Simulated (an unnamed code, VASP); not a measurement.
**Ti in VASP and in the unnamed code**

File POSCAR:

```
Ti
1.0
    0.0000000000      2.1579091975      2.0551516167
    2.1579091975      0.0000000000      2.0551516167
    2.1579091975      2.1579091975      0.0000000000
Ti
1
Direct
    0.0000000000      0.0000000000      0.0000000000
```

INCAR.step1

```
PREC = Accurate ; ENCUT = 520
ISMEAR = 0 ; SIGMA = 0.15
LREAL = False ; LASPH = True
NELM = 80 ; NBANDS = 12
GGA = PE ; ALGO = Normal
EDIFF = 1E-4 ; LWAVE = True
LCHARG = False
```

Contents of INCAR.step2:

```
PREC = Accurate ; ENCUT = 520
EDIFF = 1E-6 ; ISMEAR = 0
SIGMA = 0.15 ; LREAL = False
LASPH = True ; NELM = 80
ALGO = Normal ; ISIF = 2
LWAVE = False ; LCHARG = True
METAGGA = R2SCAN ; LMIXTAU = True
LELF = True ; LVHAR = True
NBANDS = 12 ; ISTART = 1
```

The input KPOINTS:

```
Automatic mesh
0
Gamma
  26 26 26
```

Input for the unnamed code:

```yaml
crystal:
  lattice:
    - [0.0, 2.1579091975, 2.0551516167]
    - [2.1579091975, 0.0, 2.0551516167]
    - [2.1579091975, 2.1579091975, 0.0]
  atoms:
    - { symbol: Ti, position: [0.0, 0.0, 0.0] }
basis:
  ecutwfc: 500
kpoints:
  mp_grid: { grid: [26, 26, 26] }
hamiltonian:
  xc: r2scan
scf:
  occupations: { method: gaussian, width: 0.15 }
output:
  forces: true
  stress: true
  eigenvalues: true
```

Change from the starting cell: strain +0.050 along x and y, +0.000 along z, atoms carried along.

Alike in both runs: task single point; functional r2SCAN; k mesh 26 × 26 × 26; occupations gaussian, width 0.15 eV; no spin polarisation.

|  | VASP | unnamed code |
| --- | --- | --- |
| version | VASP 6.6.1 | unnamed code |
| potentials or method | VASP PAW PBE potentials, release 64 (Ti_sv) | scalar-relativistic, plane waves, PAW |
| plane-wave cutoff (eV) | 520 | 500 |
| valence electrons in the cell | 12 | 12 |

VASP gave:

| Item | Value |
| --- | --- |
| gap on the k mesh at the Fermi level (eV) | none |
| pressure (GPa) | -8.9 |
| traceless stress, the component that is largest in VASP (GPa) | 1.10 |

Q: What did the unnamed code give for the same quantities?

A: gap on the k mesh at the Fermi level (eV): none; pressure (GPa): -9.2; traceless stress, the component that is largest in VASP (GPa): 1.10.

VASP's potentials were made for PBE, not for r2SCAN. A gap of «none» marks a metal or a gap that the smearing closes. The functional is the same, so the differences come from potentials, cutoffs and numerics.

Run times:

- unnamed code: 7.4 s of wall time on 2 threads of an Intel Xeon 6975P-C (Granite Rapids), started by `dft run input.yaml --threads 2 --pin off --max-ram 5120MiB --backend cpu --events-out ev --progress --plain --runs-dir out`.

Each time is that of a single run on a shared host, so it is rough. A time includes anything else that the run computed. The unnamed code was a development build. These times show the scale of the cost.
